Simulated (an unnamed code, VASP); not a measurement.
SiC: VASP beside the unnamed code

File POSCAR:

```
SiC
1.0
    0.0000000000      1.9919499511      2.5895349364
    1.9919499511      0.0000000000      2.5895349364
    1.9919499511      1.9919499511      0.0000000000
Si C
1 1
Direct
    0.0000000000      0.0000000000      0.0000000000
    0.7500000000      0.7500000000      0.7500000000
```

INCAR.step1

```
ALGO = Normal
EDIFF = 1E-4
ENCUT = 520
GGA = PE
ISMEAR = 0
LASPH = True
LCHARG = False
LREAL = False
LWAVE = True
NBANDS = 11
NELM = 80
PREC = Accurate
SIGMA = 0.05
```

Contents of INCAR.step2:

```
ALGO = Normal
EDIFF = 1E-6
ENCUT = 520
ISIF = 2
ISMEAR = 0
ISTART = 1
LASPH = True
LCHARG = False
LMIXTAU = True
LREAL = False
LWAVE = False
METAGGA = R2SCAN
NBANDS = 11
NELM = 80
PREC = Accurate
SIGMA = 0.05
```

File KPOINTS:

```
k-points
0
Gamma
  12 12 12
```

Input for the unnamed code:

```yaml
crystal:
  lattice:
    - [0.0, 1.9919499511, 2.5895349364]
    - [1.9919499511, 0.0, 2.5895349364]
    - [1.9919499511, 1.9919499511, 0.0]
  atoms:
    - { symbol: Si, position: [0.0, 0.0, 0.0] }
    - { symbol: C, position: [0.75, 0.75, 0.75] }
basis:
  ecutwfc: 500
kpoints:
  mp_grid: { grid: [12, 12, 12] }
hamiltonian:
  xc: r2scan
scf:
  occupations: { method: gaussian, width: 0.05 }
output:
  forces: true
  stress: true
  eigenvalues: true
```

Alike in both runs: task single point; functional r2SCAN; k mesh 12 × 12 × 12; occupations gaussian, width 0.05 eV; no spin polarisation.

```csv
,VASP,unnamed code
version,VASP 6.6.1,unnamed code
potentials or method,"VASP PAW PBE potentials, release 64 (Si, C)","scalar-relativistic, plane waves, PAW"
plane-wave cutoff (eV),520,500
valence electrons in the cell,8,8
```

```csv
,VASP,unnamed code,unnamed code less VASP
gap on the k mesh at the Fermi level (eV),none,none,-
pressure (GPa),-1.5,-1.4,+0.12
"traceless stress, the component that is largest in VASP (GPa)",-76.43,-76.27,+0.158
```

VASP's potentials were made for PBE, not for r2SCAN. A gap of «none» marks a metal or a gap that the smearing closes. The functional is the same, so the differences come from potentials, cutoffs and numerics.

Run times:

|  | VASP | unnamed code |
| --- | --- | --- |
| wall time | not given | 4.9 s |
| run on | 1 core | 1 thread |
| processor | Intel Xeon 6975P-C (Granite Rapids) | Intel Xeon at 2.7 GHz |
| launch command | `mpirun -np 1 vasp_std > vasp.out` | `dft run input.yaml --threads 1 --pin off --max-ram 2560MiB --backend cpu --events-out ev --progress --plain --runs-dir out` |

Each run was timed once on a host shared with other jobs, which can slow it. A run may also have computed things that aren't shown. The unnamed code was a development build.
